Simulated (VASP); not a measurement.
# MoS2 (R-3m) in VASP: a series of runs

Aim: see how the results for MoS2 move with the level of theory and the settings. Levels: PBE+D3(BJ), revPBE, PBE. Tasks: single point.

All numbers are computed with VASP 6.6.1; they aren't measurements. Logs are shortened: lines on timing, memory, paths and dates and some standing lists are left out, and cuts for length are marked.

### 1 The cell of the first run

The structure is trigonal, space group R-3m (No. 166). The conventional cell has a = 3.170 Å, b = 3.170 Å, c = 18.063 Å, α = 90.00°, β = 90.00°, γ = 120.00°. Mo (site symmetry -3m) has 6 S at 2.43 Å and 6 Mo at 3.17 Å within 3.2 Å. S (site symmetry 3m) has 3 Mo at 2.43 Å and 6 S at 3.17 Å within 3.2 Å.

### 2 Single point, PBE+D3(BJ), collinear spin (17.47 Å³/atom)

Input file INCAR:

```
SYSTEM = MoS2
PREC     = Accurate       ! precision mode
ENCUT    = 520            ! plane-wave cutoff, eV
EDIFF    = 1E-6           ! SCF threshold, eV
ISMEAR   = 0              ! smearing method
SIGMA    = 0.05           ! smearing width, eV
LREAL    = .False.        ! projectors in reciprocal space
LASPH    = .True.         ! aspherical terms in the spheres
NELM     = 150            ! most SCF steps
ALGO     = Normal         ! electronic algorithm
ISIF     = 2              ! what is computed and relaxed
LWAVE    = .False.        ! write WAVECAR
LCHARG   = .False.        ! write CHGCAR
ISPIN    = 2              ! spin polarisation
MAGMOM   = 0.05 0 0       ! initial moments
LORBIT   = 11             ! projections on sites
LMAXMIX  = 4              ! l up to which the mixer works
GGA      = PE             ! functional
IVDW     = 12             ! dispersion correction
NBANDS   = 24             ! bands
```

Input file KPOINTS:

```
regular mesh
0
Gamma
  8 8 8
  0 0 0
```

Input file POSCAR:

```
MoS2
1.0
    1.5850641204      0.9151371966      6.0209128659
   -1.5850641204      0.9151371966      6.0209128659
    0.0000000000     -1.8302743932      6.0209128659
Mo S
1 2
Direct
    0.0000000000      0.0000000000      0.0000000000
    0.7555683589      0.7555683589      0.7555683589
    0.2444316411      0.2444316411      0.2444316411
```

Potentials or basis: VASP PAW PBE potentials, release 64 (Mo_sv, S).

Command:

```console
> cat potpaw_PBE.64/Mo_sv/POTCAR potpaw_PBE.64/S/POTCAR > POTCAR
> mpirun -np 1 vasp_std > vasp.out
```

OUTCAR:

```text
SYSTEM = MoS2
   PREC = Accurate
   ENCUT = 520
   EDIFF = 1E-6
   ISMEAR = 0
   LREAL = .False.
   LASPH = .True.
   NELM = 150
   ISIF = 2
   ISPIN = 2
   LORBIT = 11
   GGA = PE
   IVDW = 12
 IVDW          = 12

 ion  position               nearest neighbor table
   1  0.000  0.000  0.000-   2 2.43   2 2.43   3 2.43   3 2.43   2 2.43   3 2.43
   2  0.756  0.756  0.756-   1 2.43   1 2.43   1 2.43
   3  0.244  0.244  0.244-   1 2.43   1 2.43   1 2.43

  LATTYP: Found a trigonal (rhomboedric) cell.
 ALAT       =     6.2929560695
 COS(alpha) =     0.8731138365

  Lattice vectors:

 A1 = (   1.5850641204,   0.9151371966,   6.0209128659)
 A2 = (  -1.5850641204,   0.9151371966,   6.0209128659)
 A3 = (   0.0000000000,  -1.8302743932,   6.0209128659)

Analysis of symmetry for initial positions (statically):
=====================================================================
 Subroutine PRICEL returns:
 Original cell was already a primitive cell.

 Routine SETGRP: Setting up the symmetry group for a
 trigonal (rhombohedral) supercell.

 Subroutine GETGRP returns: Found 12 space group operations
 (whereof 12 operations were pure point group operations)
 out of a pool of 12 trial point group operations.

The static configuration has the point symmetry D_3d.

Analysis of symmetry for dynamics (positions and initial velocities):
=====================================================================
 Subroutine PRICEL returns:
 Original cell was already a primitive cell.

 Routine SETGRP: Setting up the symmetry group for a
 trigonal (rhombohedral) supercell.

 Subroutine GETGRP returns: Found 12 space group operations
 (whereof 12 operations were pure point group operations)
 out of a pool of 12 trial point group operations.

The dynamic configuration has the point symmetry D_3d.

Analysis of structural, dynamic, and magnetic symmetry:
=====================================================================
 Subroutine PRICEL returns:
 Original cell was already a primitive cell.

 Routine SETGRP: Setting up the symmetry group for a
 trigonal (rhombohedral) supercell.

 Subroutine GETGRP returns: Found 12 space group operations
 (whereof 12 operations were pure point group operations)
 out of a pool of 12 trial point group operations.

The overall configuration has the point symmetry D_3d.

 Subroutine INISYM returns: Found 12 space group operations
 (whereof 12 operations are pure point group operations),
 and found     1 'primitive' translations

[... 122 lines left out ...]
   LHFCALC =     F    Hartree Fock is set to
   AEXX    =    0.0000 exact exchange contribution
   IVDW    =    12    specifies the selected vdW correction
   LEPSILON=     F    determine dielectric tensor
   LRPA    =     F    only Hartree local field effects (RPA)
 spin polarized calculation
 Gauss-broadening in eV      SIGMA  =   0.05
  energy-cutoff  :      520.00
  volume of cell :       52.40
 maximum number of plane-waves:      1430
   NGX = 23   NGY = 23   NGZ = 23

 number of electron      26.0000002 magnetization      -0.0000026

 number of electron      26.0000002 magnetization       0.0000075

 Free energy of the ion-electron system (eV)
  ---------------------------------------------------
  ext. energy  EPLUGINS =         0.00000000
  ---------------------------------------------------
  free energy    TOTEN  =       -20.96047643 eV

  energy without entropy =      -20.95819880  energy(sigma->0) =      -20.95933761

 E-fermi :   7.9363     XC(G=0): -11.0323

 val. band max:        7.9284439832   @ k =   0.5000   0.2500   0.0000
 cond. band min:       7.9512467530   @ k =   0.5000   0.3750   0.1250
 fundamental gap:      0.0228027698
 Fermi energy:         7.9362723330

 spin component 1

 k-point     1 :       0.0000    0.0000    0.0000
  band No.  band energies     occupation
      1     -53.7892      1.00000
      2     -27.8480      1.00000
      3     -27.7463      1.00000
      4     -27.7463      1.00000
      5      -7.0823      1.00000
      6      -5.4558      1.00000
[... 637 lines left out ...]
     23      19.3405      0.00000
     24      20.1672      0.00000

 [... further k-points ...]

 spin component 2

 k-point     1 :       0.0000    0.0000    0.0000
  band No.  band energies     occupation
      1     -53.7891      1.00000
      2     -27.8480      1.00000
      3     -27.7463      1.00000
      4     -27.7463      1.00000
      5      -7.0823      1.00000
      6      -5.4558      1.00000
[... 637 lines left out ...]
     23      19.3405      0.00000
     24      20.1576      0.00000

 [... further k-points ...]

------------------------ aborting loop because EDIFF is reached ----------------------------------------

 Edisp (eV)   -1.30322

 E8    (eV) :    -0.5261

  FORCE on cell =-STRESS in cart. coord.  units (eV):
  Direction    XX          YY          ZZ          XY          YZ          ZX
  --------------------------------------------------------------------------------------
  -------------------------------------------------------------------------------------
  Total      -1.06820    -1.06820    -1.29177     0.00000    -0.00000     0.00000
  in kB     -32.65993   -32.65993   -39.49571     0.00000    -0.00000     0.00000
  external pressure =      -34.94 kB  Pullay stress =        0.00 kB

 VOLUME and BASIS-vectors are now :
 -----------------------------------------------------------------------------
  energy-cutoff  :      520.00
  volume of cell :       52.40
      direct lattice vectors                 reciprocal lattice vectors
     1.585064120  0.915137197  6.020912866     0.315444652  0.182122055  0.055362590
    -1.585064120  0.915137197  6.020912866    -0.315444652  0.182122055  0.055362590
     0.000000000 -1.830274393  6.020912866     0.000000000 -0.364244110  0.055362590

 POSITION                                       TOTAL-FORCE (eV/Angst)
 -----------------------------------------------------------------------------------
      0.00000      0.00000      0.00000         0.000000      0.000000      0.000000
      0.00000      0.00000     13.64763         0.000000     -0.000000     -0.316175
      0.00000      0.00000      4.41510         0.000000     -0.000000      0.316175
 -----------------------------------------------------------------------------------
    total drift:                               -0.000000      0.000000      0.000000

  FREE ENERGIE OF THE ION-ELECTRON SYSTEM (eV)
  ---------------------------------------------------
  free  energy   TOTEN  =       -22.2636961940 eV

  energy  without entropy=      -22.2614185585  energy(sigma->0) =      -22.26255738

 total charge

# of ion       s       p       d       tot
------------------------------------------
    1        2.285   6.208   3.887  12.380
    2        1.369   2.309   0.000   3.679
    3        1.369   2.309   0.000   3.679
--------------------------------------------------
tot          5.024  10.827   3.887  19.738

 magnetization (x)

# of ion       s       p       d       tot
------------------------------------------
    1       -0.000  -0.000  -0.000  -0.000
    2        0.000   0.000   0.000   0.000
    3        0.000   0.000   0.000   0.000
--------------------------------------------------
tot         -0.000  -0.000  -0.000  -0.000
```

OSZICAR:

```text
N       E                     dE             d eps       ncg     rms          rms(c)
DAV:   1     0.175525226656E+03    0.17553E+03   -0.12783E+04  6256   0.100E+03
DAV:   2    -0.160435718835E+02   -0.19157E+03   -0.18468E+03  7664   0.278E+02
DAV:   3    -0.224978677518E+02   -0.64543E+01   -0.64036E+01  7952   0.482E+01
DAV:   4    -0.225554455848E+02   -0.57578E-01   -0.57553E-01  7072   0.498E+00
DAV:   5    -0.225562838801E+02   -0.83830E-03   -0.83826E-03  8048   0.595E-01    0.231E+01
DAV:   6    -0.216726438393E+02    0.88364E+00   -0.14670E+01  6712   0.179E+01    0.958E+00
DAV:   7    -0.211344292419E+02    0.53821E+00   -0.69090E+00  6384   0.117E+01    0.647E+00
DAV:   8    -0.209609974725E+02    0.17343E+00   -0.88570E-01  7032   0.432E+00    0.168E+00
DAV:   9    -0.209611673225E+02   -0.16985E-03   -0.23195E-02  7720   0.879E-01    0.572E-01
DAV:  10    -0.209604640159E+02    0.70331E-03   -0.45026E-03  7352   0.393E-01    0.153E-01
DAV:  11    -0.209604821846E+02   -0.18169E-04   -0.30202E-04  7704   0.920E-02    0.588E-02
DAV:  12    -0.209604713542E+02    0.10830E-04   -0.13345E-04  7552   0.574E-02    0.338E-02
DAV:  13    -0.209604732496E+02   -0.18954E-05   -0.26873E-05  7336   0.229E-02    0.163E-02
DAV:  14    -0.209604765009E+02   -0.32513E-05   -0.42792E-06  7368   0.107E-02    0.404E-03
DAV:  15    -0.209604764318E+02    0.69181E-07   -0.41054E-07  5480   0.330E-03
   1 F= -.22263696E+02 E0= -.22262557E+02  d E =-.227764E-02  mag=    -0.0000
```

stdout:

```text
POSCAR found type information on POSCAR MoS
 POSCAR found :  2 types and       3 ions
 scaLAPACK will be used
 LDA part: xc-table for (Slater+PW92), standard interpolation
 POSCAR, INCAR and KPOINTS ok, starting setup
 FFT: planning ... GRIDC
 FFT: planning ... GRID_SOFT
 FFT: planning ... GRID
 WAVECAR not read
 entering main loop
```

It took 5 min on 1 thread of AMD EPYC 9R45 (Zen 5), shared host; peak memory 0.44 GiB.

What came out:

* Free energy: -22.2637 eV
* Pressure: -3.5 GPa
* Largest force: 0.316 eV/Å
* Band gap on the k mesh: zero (filled and empty bands overlap)
* Net moment: 0.00 μB per cell
* Valence electrons inside the program's atomic spheres: Mo 12.38; S 3.68
* Dispersion energy per atom: -0.434 eV

Forces in eV/Å, atoms in the order of the input:
```
Mo   0.000  0.000  0.000
S    0.000  0.000 -0.316
S    0.000  0.000  0.316
```

Stress tensor (GPa, compression positive):
```
-3.27  0.00  0.00
 0.00 -3.27  0.00
 0.00  0.00 -3.95
```

Caveat: three body term missing; the cell stands under tension.

### 3 Single point, revPBE, collinear spin (24.21 Å³/atom)

This run uses another cell than the first one, of 24.21 Å³/atom.

Input file INCAR:

```
ALGO = Normal
EDIFF = 1E-6
ENCUT = 500
GGA = RE
GGA_COMPAT = F
ISIF = 2
ISMEAR = 0
ISPIN = 2
LASPH = T
LCHARG = F
LMAXMIX = 4
LORBIT = 11
LREAL = F
LWAVE = F
MAGMOM = 0.05 0 0
NBANDS = 24
NELM = 200
PREC = Accurate
SIGMA = 0.05
```

Input file KPOINTS:

```
k-points
0
Gamma
  8 8 8
```

Input file POSCAR:

```
MoS2
1.0
    1.6142377924      0.9319806242      8.0445753697
   -1.6142377924      0.9319806242      8.0445753697
    0.0000000000     -1.8639612477      8.0445753697
Mo S
1 2
Direct
    0.0000000000      0.0000000000      0.0000000000
    0.7317701171      0.7317701171      0.7317701171
    0.2682298829      0.2682298829      0.2682298829
```

Potentials or basis: VASP PAW PBE potentials, release 64 (Mo_sv, S).

Command:

```console
> cat potpaw_PBE.64/Mo_sv/POTCAR potpaw_PBE.64/S/POTCAR > POTCAR
> mpirun -np 1 vasp_std > vasp.out
```

It took 21 min on 1 thread of AMD EPYC 9755, shared host; peak memory 0.66 GiB.

Results (log left out):

* Free energy: -19.9913 eV
* Pressure: -0.1 GPa
* Largest force: 0.010 eV/Å
* Band gap on the k mesh: zero (filled and empty bands overlap)
* Net moment: 0.00 μB per cell
* Valence electrons inside the program's atomic spheres: Mo 12.34; S 3.69

Forces on the atoms (eV/Å):
```
Mo   0.000  0.000  0.000
S    0.000  0.000 -0.010
S    0.000  0.000  0.010
```

Stress tensor (GPa, compression positive):
```
-0.11  0.00  0.00
 0.00 -0.11  0.00
 0.00  0.00 -0.01
```

Levels at points of the mesh, in eV from the Fermi level:
Spin up:
```csv
k point,band 10,band 11,band 12,band 13,band 14,band 15,band 16,band 17
"(0.00, 0.00, 0.00)",-2.70,-0.91,-0.91,-0.84,-0.33,-0.33,3.14,3.14
"(0.50, 0.00, 0.00)",-4.01,-2.81,-1.95,-1.65,0.95,1.72,3.33,4.13
"(0.50, 0.50, 0.00)",-4.01,-2.81,-1.96,-1.66,0.95,1.70,3.34,4.31
"(0.50, 0.50, 0.50)",-2.93,-0.91,-0.91,-0.65,-0.34,-0.34,3.14,3.14
```
Spin down:
| k point | band 9 | band 10 | band 11 | band 12 | band 13 | band 14 | band 15 | band 16 | band 17 | band 18 |
| --- | --- | --- | --- | --- | --- | --- | --- | --- | --- | --- |
| (0.00, 0.00, 0.00) | -3.88 | -2.70 | -0.91 | -0.91 | -0.84 | -0.33 | -0.33 | 3.14 | 3.14 | 4.95 |
| (0.50, 0.00, 0.00) | -4.73 | -4.01 | -2.81 | -1.95 | -1.65 | 0.95 | 1.72 | 3.33 | 4.13 | 5.23 |
| (0.50, 0.50, 0.00) | -4.71 | -4.01 | -2.81 | -1.96 | -1.66 | 0.95 | 1.70 | 3.34 | 4.31 | 5.01 |
| (0.50, 0.50, 0.50) | -3.88 | -2.93 | -0.91 | -0.91 | -0.65 | -0.34 | -0.34 | 3.14 | 3.14 | 5.26 |

Caveat: the PAW data sets were made with another functional, which shifts forces and pressure a little.

### 4 Single point, PBE, collinear spin

This run uses another cell than the first one, of 17.75 Å³/atom.

Input file INCAR:

```
SYSTEM = MoS2
ALGO = Normal
EDIFF = 1E-6
ENCUT = 500
GGA = PE
GGA_COMPAT = .False.
ISIF = 2
ISMEAR = 0
ISPIN = 2
LASPH = .True.
LCHARG = .True.
LELF = .True.
LMAXMIX = 4
LORBIT = 11
LREAL = .False.
LVHAR = .True.
LWAVE = .False.
MAGMOM = 2 0 0
NBANDS = 24
NELM = 200
PREC = Accurate
SIGMA = 0.05
```

Input file KPOINTS:

```
k-points
0
Gamma
  10 10 10
  0 0 0
```

Input file POSCAR:

```
MoS2
1.0
    1.5852929721      0.9152693242      6.1165977473
   -1.5852929721      0.9152693242      6.1165977473
    0.0000000000     -1.8305386484      6.1165977473
Mo S
1 2
Direct
    0.0000000000      0.0000000000      0.0000000000
    0.7532621580      0.7532621580      0.7532621580
    0.2467378420      0.2467378420      0.2467378420
```

Potentials or basis: VASP PAW PBE potentials, release 64 (Mo_sv, S).

Command:

```console
> cat potpaw_PBE.64/Mo_sv/POTCAR potpaw_PBE.64/S/POTCAR > POTCAR
> mpirun -np 1 vasp_std > vasp.out
```

OUTCAR:

```text
SYSTEM = MoS2
   EDIFF = 1E-6
   ENCUT = 500
   GGA = PE
   ISIF = 2
   ISMEAR = 0
   ISPIN = 2
   LASPH = .True.
   LORBIT = 11
   LREAL = .False.
   NELM = 200
   PREC = Accurate

 ion  position               nearest neighbor table
   1  0.000  0.000  0.000-   2 2.42   2 2.42   3 2.42   3 2.42   2 2.42   3 2.42
   2  0.753  0.753  0.753-   1 2.42   1 2.42   1 2.42
   3  0.247  0.247  0.247-   1 2.42   1 2.42   1 2.42

  LATTYP: Found a trigonal (rhomboedric) cell.
 ALAT       =     6.3846409253
 COS(alpha) =     0.8766962998

[... 1521 lines left out ...]
  energy-cutoff  :      500.00
  volume of cell :       53.25
      direct lattice vectors                 reciprocal lattice vectors
     1.585292972  0.915269324  6.116597747     0.315399115  0.182095764  0.054496527
    -1.585292972  0.915269324  6.116597747    -0.315399115  0.182095764  0.054496527
     0.000000000 -1.830538648  6.116597747     0.000000000 -0.364191528  0.054496527

 POSITION                                       TOTAL-FORCE (eV/Angst)
 -----------------------------------------------------------------------------------
      0.00000      0.00000      0.00000         0.000000     -0.000000      0.000000
      0.00000      0.00000     13.82220         0.000000      0.000000     -0.027878
      0.00000      0.00000      4.52759         0.000000     -0.000000      0.027878
 -----------------------------------------------------------------------------------
    total drift:                                0.000000      0.000000     -0.000000

  FREE ENERGIE OF THE ION-ELECTRON SYSTEM (eV)
  ---------------------------------------------------
  free  energy   TOTEN  =       -21.0063507368 eV

  energy  without entropy=      -21.0050454671  energy(sigma->0) =      -21.00569810

 total charge

# of ion       s       p       d       tot
------------------------------------------
    1        2.289   6.214   3.899  12.402
    2        1.369   2.318   0.000   3.686
    3        1.369   2.318   0.000   3.686
--------------------------------------------------
tot          5.026  10.849   3.899  19.775

 magnetization (x)

# of ion       s       p       d       tot
------------------------------------------
    1        0.000   0.000   0.000   0.000
    2       -0.000  -0.000   0.000  -0.000
    3       -0.000  -0.000   0.000  -0.000
--------------------------------------------------
tot          0.000  -0.000   0.000   0.000
```

OSZICAR:

```text
N       E                     dE             d eps       ncg     rms          rms(c)
DAV:   1     0.172073041803E+03    0.17207E+03   -0.12817E+04 11168   0.995E+02
DAV:   2    -0.157577633753E+02   -0.18783E+03   -0.18105E+03 13664   0.272E+02
DAV:   3    -0.220775052854E+02   -0.63197E+01   -0.62690E+01 14328   0.474E+01
DAV:   4    -0.221355226462E+02   -0.58017E-01   -0.58005E-01 12384   0.496E+00
DAV:   5    -0.221363922348E+02   -0.86959E-03   -0.86953E-03 14584   0.597E-01    0.248E+01
DAV:   6    -0.214916442979E+02    0.64475E+00   -0.14124E+01 11640   0.180E+01    0.107E+01
DAV:   7    -0.211333969937E+02    0.35825E+00   -0.65218E+00 11376   0.116E+01    0.681E+00
DAV:   8    -0.210020789974E+02    0.13132E+00   -0.87711E-01 12952   0.441E+00    0.233E+00
DAV:   9    -0.210056783473E+02   -0.35993E-02   -0.24472E-02 13576   0.989E-01    0.118E+00
DAV:  10    -0.210061407041E+02   -0.46236E-03   -0.25259E-03 13560   0.268E-01    0.430E-01
DAV:  11    -0.210062820898E+02   -0.14139E-03   -0.27052E-03 12968   0.276E-01    0.842E-02
DAV:  12    -0.210063318799E+02   -0.49790E-04   -0.16971E-04 14128   0.746E-02    0.453E-02
DAV:  13    -0.210063397974E+02   -0.79175E-05   -0.15838E-05 12728   0.224E-02    0.179E-02
DAV:  14    -0.210063474007E+02   -0.76033E-05   -0.68299E-06 13136   0.130E-02    0.923E-03
DAV:  15    -0.210063503884E+02   -0.29877E-05   -0.19623E-06 13096   0.776E-03    0.245E-03
DAV:  16    -0.210063507368E+02   -0.34839E-06   -0.33174E-07  9592   0.303E-03
   1 F= -.21006351E+02 E0= -.21005698E+02  d E =-.130527E-02  mag=    -0.0001
```

stdout:

```text
POSCAR found type information on POSCAR MoS
 POSCAR found :  2 types and       3 ions
 scaLAPACK will be used
 LDA part: xc-table for (Slater+PW92), standard interpolation
 POSCAR, INCAR and KPOINTS ok, starting setup
 FFT: planning ... GRIDC
 FFT: planning ... GRID_SOFT
 FFT: planning ... GRID
 WAVECAR not read
 entering main loop
```

Wall time 18 min (1 thread of AMD EPYC 9755, shared host); peak memory 0.49 GiB.

What came out:

```yaml
Free_energy: -21.0064 eV
Pressure: 1.8 GPa
Largest_force: 0.028 eV/Å
Band_gap_on_the_k_mesh: zero (filled and empty bands overlap)
Net_moment: 0.00 μB per cell
Valence_electrons_inside_the_program's_atomic_spheres: Mo 12.40; S 3.69
```

Forces in eV/Å, atoms in the order of the input:
```
Mo   0.000  0.000  0.000
S    0.000  0.000 -0.028
S    0.000  0.000  0.028
```

[end of part 1 of 2]

The gap in the log of VASP goes by the Fermi energy; the results here count the filled bands.